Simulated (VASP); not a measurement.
Runs of VASP 6.6.1 on TiN. The structure is that of space group Fm-3m (No. 225), or close to it. The cells are those of the table. 

| task | cell | cutoff (eV) | gap on the mesh (eV) | pressure (GPa) |
| --- | --- | --- | --- | --- |
| relaxation of cell and atoms | relaxed to 11 GPa from a = 2.961 Å, angles 60.0°, 2 atoms | 600 | none | 11.0 |
| single point | a = 2.959 Å, angles 60.0°, 2 atoms | 520 | none | (a) |
| relaxation of cell and atoms | relaxed from a = 2.998 Å, angles 60.0°, 2 atoms | 600 | none | 0.1 |
| single point | a = 2.993 Å, angles 60.0°, 2 atoms | 520 | none | 1.5 |

Alike in all rows: level r2SCAN; potentials or basis VASP PAW PBE potentials, release 64 (Ti_sv, N); no spin polarisation; k mesh 16 × 16 × 16; smearing gaussian 0.1 eV.

Estimate the missing entries.

(a) 12.7.

Caveats: the PAW data sets were made with another functional, which shifts forces and pressure a little; an odd number of electrons without spin polarisation forces a metal; a magnetic or distorted state may lie lower; the cell is relaxed towards a set pressure, so the run minimises the enthalpy, not the energy (at least some runs); the cell stands under pressure (at least some runs); the relaxation stopped at its first step, so nothing moved (at least some runs).

A gap of «none» marks levels without a gap at the run's occupations.

Wall time of the runs with 2 atoms in the input: r2SCAN single point (2 runs), 1.9 to 2.4 min each; r2SCAN cell relaxation (2 runs), 96 s to 4.2 min each. They ran on one MPI rank of Intel Xeon Platinum 8259CL (Skylake/Cascade Lake). Launch command: `mpirun -np 1 vasp_std > vasp.out`. Each time covers all that its run computed. The hosts were shared with other jobs.
